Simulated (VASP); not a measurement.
# TiW2N3 (P-62m) in VASP: notebook, part 2 of 2

VASP 6.6.1.

## Step 4: Single point, PBE, collinear spin

File INCAR:

```
SYSTEM = TiW2N3
PREC = Accurate
ENCUT = 600
EDIFF = 1E-6
ISMEAR = 0
SIGMA = 0.1
LREAL = .False.
LASPH = .True.
NELM = 200
ALGO = Normal
ISIF = 2
LWAVE = .False.
LCHARG = .False.
ISPIN = 2
MAGMOM = 1 0 0 0 0 0
LORBIT = 11
LMAXMIX = 4
GGA = PE
NBANDS = 40
GGA_COMPAT = .False.
```

File KPOINTS:

```
Automatic mesh
0
Gamma
  6 6 6
  0 0 0
```

File POSCAR:

```
TiW2N3
1.0
    4.9661777152      0.0000000000      0.0000000000
   -2.4830888576      4.3008360610      0.0000000000
    0.0000000000      0.0000000000      2.8229257778
Ti W N
1 2 3
Direct
    0.0000000000      0.0000000000      0.5000000000
    0.6666666667      0.3333333333      0.5000000000
    0.3333333333      0.6666666667      0.5000000000
    0.6674662504      0.0000000000      0.0000000000
    0.3325337496      0.3325337496      0.0000000000
    0.0000000000      0.6674662504      0.0000000000
```

On the command line:

```
cat potpaw_PBE.64/Ti_sv/POTCAR potpaw_PBE.64/W_sv/POTCAR potpaw_PBE.64/N/POTCAR > POTCAR
mpirun -np 1 vasp_std > vasp.out
```

Run time: 3.7 min. Hardware: 1 thread of Oxide Virtual Turin-like, shared host; peak memory 0.27 GiB.

Results (log left out):

- Free energy: -63.2417 eV
- Pressure: 1.1 GPa
- Largest force: 0.033 eV/Å
- Net moment: 0.00 μB per cell
- Valence electrons inside the program's atomic spheres: Ti 10.44; W 12.09; N 3.71

Forces in eV/Å, atoms in the order of the input:
```
Ti   0.000  0.000  0.000
W    0.000  0.000  0.000
W    0.000  0.000  0.000
N    0.033  0.000  0.000
N   -0.017 -0.029  0.000
N   -0.017  0.029  0.000
```

Stress tensor (GPa, compression positive):
```
0.94 0.00 0.00
0.00 0.94 0.00
0.00 0.00 1.35
```

Levels at points of the mesh, in eV from the Fermi level:
Spin up:
| k point | band 24 | band 25 | band 26 | band 27 | band 28 | band 29 | band 30 | band 31 |
| --- | --- | --- | --- | --- | --- | --- | --- | --- |
| (0.00, 0.00, 0.00) | -5.14 | -3.79 | -0.98 | -0.98 | -0.59 | -0.59 | -0.09 | 0.64 |
| (0.50, 0.00, 0.00) | -4.42 | -4.13 | -4.01 | -2.77 | 0.32 | 0.58 | 0.59 | 1.09 |
| (0.00, 0.00, 0.50) | -4.53 | -2.19 | -2.19 | -0.89 | -0.89 | 1.01 | 1.82 | 1.82 |
| (0.50, 0.00, 0.50) | -4.91 | -3.20 | -2.56 | -1.59 | 0.81 | 1.23 | 1.77 | 2.01 |
Spin down:
```csv
k point,band 23,band 24,band 25,band 26,band 27,band 28,band 29,band 30,band 31,band 32
"(0.00, 0.00, 0.00)",-5.49,-5.14,-3.79,-0.98,-0.98,-0.59,-0.59,-0.09,0.64,0.98
"(0.50, 0.00, 0.00)",-5.15,-4.42,-4.13,-4.01,-2.77,0.32,0.58,0.59,1.09,1.13
"(0.00, 0.00, 0.50)",-4.53,-4.53,-2.19,-2.19,-0.89,-0.89,1.01,1.82,1.82,2.57
"(0.50, 0.00, 0.50)",-5.50,-4.91,-3.20,-2.56,-1.59,0.81,1.23,1.77,2.01,2.54
```

Caveat: the k points lie up to 0.37 Å⁻¹ apart; spin-orbit coupling is left out, which moves the levels of the heavy elements.

## Step 5: Single point, PBE, collinear spin

This run uses another cell than the first one, of 13.30 Å³/atom.

File INCAR:

```
SYSTEM = TiW2N3
ALGO = Normal
EDIFF = 1E-6
ENCUT = 600
GGA = PE
GGA_COMPAT = .FALSE.
ISIF = 2
ISMEAR = 0
ISPIN = 2
LASPH = .TRUE.
LCHARG = .TRUE.
LELF = .TRUE.
LMAXMIX = 4
LORBIT = 11
LREAL = .FALSE.
LVHAR = .TRUE.
LWAVE = .FALSE.
MAGMOM = 1 0 0 0 0 0
NBANDS = 40
NELM = 200
PREC = Accurate
SIGMA = 0.1
```

File KPOINTS:

```
k-points
0
G
  6 6 6
  0 0 0
```

File POSCAR:

```
TiW2N3
1.0
    5.4617950200      0.0000000000      0.0000000000
   -2.7308975100      4.7300532400      0.0000000000
    0.0000000000      0.0000000000      3.0879008400
Ti W N
1 2 3
Direct
    0.0000000000      0.0000000000      0.5000000000
    0.6666666700      0.3333333300      0.5000000000
    0.3333333300      0.6666666700      0.5000000000
    0.6666666700      0.0000000000      0.0000000000
    0.3333333300      0.3333333300      0.0000000000
    0.0000000000      0.6666666700      0.0000000000
```

Potentials or basis: VASP PAW PBE potentials, release 64 (Ti_sv, W_sv, N).

On the command line:

```
cat potpaw_PBE.64/Ti_sv/POTCAR potpaw_PBE.64/W_sv/POTCAR potpaw_PBE.64/N/POTCAR > POTCAR
mpirun -np 1 vasp_std > vasp.out
```

OUTCAR:

```text
SYSTEM = TiW2N3
   EDIFF = 1E-6
   ENCUT = 600
   GGA = PE
   ISIF = 2
   ISMEAR = 0
   ISPIN = 2
   LASPH = .TRUE.
   LORBIT = 11
   LREAL = .FALSE.
   NELM = 200
   PREC = Accurate

 ion  position               nearest neighbor table
   1  0.000  0.000  0.500-   2 3.15   3 3.15   2 3.15   3 3.15   2 3.15   3 3.15
   2  0.667  0.333  0.500-   4 2.39   4 2.39   6 2.39   6 2.39   5 2.39   5 2.39   1 3.15   3 3.15
                             3 3.15   1 3.15   1 3.15   3 3.15
   3  0.333  0.667  0.500-   6 2.39   6 2.39   4 2.39   4 2.39   5 2.39   5 2.39   1 3.15   2 3.15
                             2 3.15   1 3.15   1 3.15   2 3.15
   4  0.667  0.000  0.000-   2 2.39   2 2.39   3 2.39   3 2.39
   5  0.333  0.333  0.000-   2 2.39   2 2.39   3 2.39   3 2.39
   6  0.000  0.667  0.000-   3 2.39   3 2.39   2 2.39   2 2.39

  LATTYP: Found a hexagonal cell.
 ALAT       =     5.4617950200
 C/A-ratio  =     0.5653637364

  Lattice vectors:

 A1 = (   5.4617950200,   0.0000000000,   0.0000000000)
 A2 = (  -2.7308975100,   4.7300532400,   0.0000000000)
 A3 = (   0.0000000000,   0.0000000000,   3.0879008400)

Analysis of symmetry for initial positions (statically):
=====================================================================
 Subroutine PRICEL returns:
 Original cell was already a primitive cell.

 Routine SETGRP: Setting up the symmetry group for a
 hexagonal supercell.

 Subroutine GETGRP returns: Found 12 space group operations
 (whereof 12 operations were pure point group operations)
 out of a pool of 24 trial point group operations.

The static configuration has the point symmetry D_3h.

Analysis of symmetry for dynamics (positions and initial velocities):
=====================================================================
 Subroutine PRICEL returns:
 Original cell was already a primitive cell.

 Routine SETGRP: Setting up the symmetry group for a
 hexagonal supercell.

 Subroutine GETGRP returns: Found 12 space group operations
 (whereof 12 operations were pure point group operations)
 out of a pool of 24 trial point group operations.

The dynamic configuration has the point symmetry D_3h.

Analysis of structural, dynamic, and magnetic symmetry:
=====================================================================
 Subroutine PRICEL returns:
 Original cell was already a primitive cell.

 Routine SETGRP: Setting up the symmetry group for a
 hexagonal supercell.

 Subroutine GETGRP returns: Found 12 space group operations
 (whereof 12 operations were pure point group operations)
 out of a pool of 24 trial point group operations.

The overall configuration has the point symmetry D_3h.

 Subroutine INISYM returns: Found 12 space group operations
 (whereof 12 operations are pure point group operations),
 and found     1 'primitive' translations

----------------------------------------------------------------------------------------

                                     Primitive cell

  volume of cell :      79.7746

  direct lattice vectors                    reciprocal lattice vectors
     5.461795020  0.000000000  0.000000000     0.183089991  0.105707055  0.000000000
    -2.730897510  4.730053240  0.000000000     0.000000000  0.211414111  0.000000000
     0.000000000  0.000000000  3.087900840     0.000000000  0.000000000  0.323844596

  length of vectors
     5.461795020  5.461795022  3.087900840     0.211414111  0.211414111  0.323844596
[... 99 lines left out ...]
   PSTRESS=    0.0 pullay stress
   NELECT =      55.0000    total number of electrons
   NUPDOWN=      -1.0000    fix difference up-down
   EMIN   =  10.00;   EMAX   =-10.00  energy-range for DOS
   EFERMI =   0.00;   METHOD = LEGACY
   ISMEAR =     0;   SIGMA  =   0.10  broadening in eV -4-tet -1-fermi 0-gaus
   EFERMI_NEDOS =   21; number of points for ismear=-14 and -15
   IALGO  =     38    algorithm
   IMIX   =      4    mixing-type and parameters
     AMIX     =   0.40;   BMIX     =  1.00
     AMIX_MAG =   1.60;   BMIX_MAG =  1.00
  volume/ion in A,a.u.               =      13.30        89.72
  Fermi-wavevector in a.u.,A,eV,Ry     =   1.446241  2.733000 28.458141  2.091614
  Thomas-Fermi vector in A             =   2.564332
   LORBIT       =     11    0 simple, 1 ext, 2 COOP (PROOUT), +10 PAW based schemes
   GGA     = PE    functional components
   LHFCALC =     F    Hartree Fock is set to
   AEXX    =    0.0000 exact exchange contribution
   IVDW    =     0    specifies the selected vdW correction
   LEPSILON=     F    determine dielectric tensor
   LRPA    =     F    only Hartree local field effects (RPA)
 spin polarized calculation
 Gauss-broadening in eV      SIGMA  =   0.10
  energy-cutoff  :      600.00
  volume of cell :       79.77
 maximum number of plane-waves:      2694
 NGX is ok and might be reduce to    48
   NGX = 21   NGY = 21   NGZ = 13

 number of electron      55.0000005 magnetization       0.0002394

 number of electron      55.0000005 magnetization      -0.0000086

 Free energy of the ion-electron system (eV)
  ---------------------------------------------------
  ext. energy  EPLUGINS =         0.00000000
  ---------------------------------------------------
  free energy    TOTEN  =       -59.23862276 eV

  energy without entropy =      -59.21987289  energy(sigma->0) =      -59.22924783

 E-fermi :   8.4794     XC(G=0): -12.0600

 val. band max:        8.4333846933   @ k =   0.1667   0.0000   0.0000
 cond. band min:       8.4851851577   @ k =   0.5000   0.0000   0.1667
 fundamental gap:      0.0518004644
 Fermi energy:         8.4794303389

 spin component 1

 k-point     1 :       0.0000    0.0000    0.0000
  band No.  band energies     occupation
      1     -67.3569      1.00000
      2     -67.3441      1.00000
      3     -49.6431      1.00000
      4     -31.4809      1.00000
      5     -31.4513      1.00000
      6     -31.4214      1.00000
[... 997 lines left out ...]
     38      11.9020      0.00000
     39      12.1412      0.00000

 [... further k-points ...]

 spin component 2

 k-point     1 :       0.0000    0.0000    0.0000
  band No.  band energies     occupation
      1     -67.3569      1.00000
      2     -67.3441      1.00000
      3     -49.6430      1.00000
      4     -31.4809      1.00000
      5     -31.4513      1.00000
      6     -31.4215      1.00000
[... 997 lines left out ...]
     38      11.9020      0.00000
     39      12.1412      0.00000

 [... further k-points ...]

 [bands above 39 left out]

------------------------ aborting loop because EDIFF is reached ----------------------------------------

  FORCE on cell =-STRESS in cart. coord.  units (eV):
  Direction    XX          YY          ZZ          XY          YZ          ZX
  --------------------------------------------------------------------------------------
  -------------------------------------------------------------------------------------
  Total      -24.7193444    -24.7193444    -28.1896736      0.0000000     -0.0000000      0.0000000
  in kB     -496.4582808   -496.4582813   -566.1556658      0.0000000     -0.0000000      0.0000000
  external PRESSURE =    -519.6907426 kB  Pullay stress =       0.0000000 kB

 VOLUME and BASIS-vectors are now :
 -----------------------------------------------------------------------------
  energy-cutoff  :      600.00
  volume of cell :       79.77
      direct lattice vectors                 reciprocal lattice vectors
     5.461795020  0.000000000  0.000000000     0.183089991  0.105707055  0.000000000
    -2.730897510  4.730053240  0.000000000     0.000000000  0.211414111  0.000000000
     0.000000000  0.000000000  3.087900840     0.000000000  0.000000000  0.323844596

 POSITION                                       TOTAL-FORCE (eV/Angst)
 -----------------------------------------------------------------------------------
      0.00000      0.00000      1.54395         0.000000      0.000000      0.000000
      2.73090      1.57668      1.54395        -0.000000      0.000000      0.000000
     -0.00000      3.15337      1.54395         0.000000      0.000000      0.000000
      3.64120      0.00000      0.00000        -0.453873     -0.000000     -0.000000
      0.91030      1.57668      0.00000         0.226936      0.393065      0.000000
     -1.82060      3.15337      0.00000         0.226936     -0.393065     -0.000000
 -----------------------------------------------------------------------------------
    total drift:                                0.000000      0.000000     -0.000000

  FREE ENERGIE OF THE ION-ELECTRON SYSTEM (eV)
  ---------------------------------------------------
  free  energy   TOTEN  =       -59.2386227649 eV

  energy  without entropy=      -59.2198728912  energy(sigma->0) =      -59.22924783

 total charge

# of ion       s       p       d       tot
------------------------------------------
    1        2.131   6.099   1.787  10.016
    2        2.269   6.205   3.087  11.561
    3        2.269   6.205   3.087  11.561
    4        1.235   2.282   0.000   3.517
    5        1.235   2.282   0.000   3.517
    6        1.235   2.282   0.000   3.517
--------------------------------------------------
tot         10.375  25.354   7.962  43.691

 magnetization (x)

# of ion       s       p       d       tot
------------------------------------------
    1       -0.000  -0.000   0.000   0.000
    2       -0.000  -0.000   0.000   0.000
    3       -0.000  -0.000   0.000   0.000
    4        0.000   0.000   0.000   0.000
    5        0.000   0.000   0.000   0.000
    6        0.000   0.000   0.000   0.000
--------------------------------------------------
tot          0.000  -0.000   0.000   0.000
```

Run time: 6.7 min. Hardware: 1 thread of Oxide Virtual Turin-like, shared host; peak memory 0.36 GiB.

What came out:

| Property | Result |
| --- | --- |
| Free energy | -59.2386 eV |
| Pressure | -52.0 GPa |
| Largest force | 0.454 eV/Å |
| Net moment | 0.00 μB per cell |
| Valence electrons inside the program's atomic spheres | Ti 10.02; W 11.56; N 3.52 |

Forces in eV/Å, atoms in the order of the input:
```
Ti   0.000  0.000  0.000
W    0.000  0.000  0.000
W    0.000  0.000  0.000
N   -0.454  0.000  0.000
N    0.227  0.393  0.000
N    0.227 -0.393  0.000
```

Stress tensor (GPa, compression positive):
```
-49.65   0.00   0.00
  0.00 -49.65   0.00
  0.00   0.00 -56.62
```

Caveat: the stress differs along the axes, from -57 to -50 GPa; spin-orbit coupling is left out, which moves the levels of the heavy elements.

## Step 6: Overview

| spin | cell | k mesh | smearing | gap on the mesh (eV) | pressure (GPa) | moment (μB) | largest force (eV/Å) |
| --- | --- | --- | --- | --- | --- | --- | --- |
| off | a = 4.974, b = 4.974, c = 2.814 Å, angles 90.0, 90.0, 120.0°, 6 atoms, atomic positions A | 12 × 12 × 14 | gaussian 0.1 eV | none | 1.1 | - | 0.04 |
| off | a = 4.974, b = 4.974, c = 2.817 Å, angles 90.0, 90.0, 120.0°, 6 atoms, atomic positions A | 12 × 12 × 14 | fermi-dirac 0.15 eV | none | 1.1 | - | 0.03 |
| collinear | a = 4.966, b = 4.966, c = 2.823 Å, angles 90.0, 90.0, 120.0°, 6 atoms, atomic positions A | 6 × 6 × 6 | gaussian 0.1 eV | none | 1.1 | 0.00 | 0.03 |
| collinear | a = 5.462, b = 5.462, c = 3.088 Å, angles 90.0, 90.0, 120.0°, 6 atoms, atomic positions B | 6 × 6 × 6 | gaussian 0.1 eV | none | -52.0 | 0.00 | 0.45 |

Alike in all rows: task single point; level PBE; potentials or basis VASP PAW PBE potentials, release 64 (Ti_sv, W_sv, N); cutoff (eV) 600.

Caveats: some runs use coarse meshes; spin-orbit coupling is left out, which moves the levels of the heavy elements; an odd number of electrons without spin polarisation forces a metal (at least some runs); a magnetic or distorted state may lie lower (at least some runs); the stress differs along the axes, from -57 to -50 GPa (at least some runs).

Absolute energies hang on the potentials; compare differences alone.

The gap in the log of VASP goes by the Fermi energy; the results here count the filled bands.